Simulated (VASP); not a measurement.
Runs of VASP 6.6.1 on Sb. The structure is that of space group C2/m (No. 12), or close to it. The cells are those of the table. 

| level | potentials or basis | cell | k mesh | cutoff (eV) | share of exact exchange | screening parameter | gap on the mesh (eV) | pressure (GPa) |
| --- | --- | --- | --- | --- | --- | --- | --- | --- |
| HF | VASP PAW PBE potentials, release 64 (Sb) | a = 3.459, b = 3.554, c = 3.342 Å, angles 58.6, 55.6, 54.9°, 1 atom | 5 × 5 × 5 | 520 | 1 | - | none | -25.7 |
| B3LYP | VASP PAW PBE potentials, release 64 (Sb) | a = 3.527, b = 4.653, c = 3.528 Å, angles 63.8, 48.8, 45.6°, 1 atom | 5 × 5 × 5 | 520 | 0.2 | - | none | -0.4 |
| PBEsol-based screened hybrid with 25 % exact exchange | VASP PAW PBE potentials, release 64 (Sb) | a = 3.459, b = 3.554, c = 3.342 Å, angles 58.6, 55.6, 54.9°, 1 atom | 5 × 5 × 5 | 520 | 0.25 | 0.207 1/Å | none | -2.6 |
| PBE0 | VASP PAW PBE potentials, release 64 (Sb) | a = 3.457, b = 3.632, c = 3.296 Å, angles 59.6, 54.7, 55.3°, 1 atom | 5 × 5 × 5 | 520 | 0.25 | - | none | (a) |
| PBE-based screened hybrid with 25 % exact exchange | VASP PAW PBE potentials, release 64 (Sb) | a = 3.459, b = 3.554, c = 3.342 Å, angles 58.6, 55.6, 54.9°, 1 atom | 5 × 5 × 5 | 520 | 0.25 | 0.3 1/Å | none | -0.5 |
| r2SCANh | VASP PAW PBE potentials, release 64 (Sb) | a = 3.459, b = 3.554, c = 3.342 Å, angles 58.6, 55.6, 54.9°, 1 atom | 5 × 5 × 5 | 520 | 0.1 | - | none | (b) |
| PBE0 | VASP PAW PBE potentials, release 64 (Sb_d_GW) | a = 3.459, b = 3.554, c = 3.342 Å, angles 58.6, 55.6, 54.9°, 1 atom | 6 × 6 × 6 | 400 | 0.25 | - | none | 0.0 |

Alike in all rows: task single point; no spin polarisation; smearing fermi-dirac 0.05 eV.

**Question.** Fill in the values left out.

**Answer.** (a) -1.2; (b) 0.6.

Caveats: all runs use coarse meshes; the PAW data sets were made with another functional, which shifts forces and pressure a little; spin-orbit coupling is left out, which moves the levels of the heavy elements; an odd number of electrons without spin polarisation forces a metal; a magnetic or distorted state may lie lower.

A k mesh can miss the band edges, and the runs leave out spin-orbit coupling on Sb.

A gap of «none» marks levels without a gap at the run's occupations.

The runs don't all hold the same shells in valence.

Time and hardware: 7 timed runs behind this needed 13 to 62 min of wall time each (median 21 min), on one MPI rank of various Intel Xeon processors. Among them: r2SCANh single point, 15 min; B3LYP single point, 21 min; HF single point, 42 min; PBE0 single point (2 runs), 27 to 62 min each. Launch command: `mpirun -np 1 vasp_std > vasp.out`. Each time covers all that its run computed. The hosts were shared with other jobs, which can slow a run.
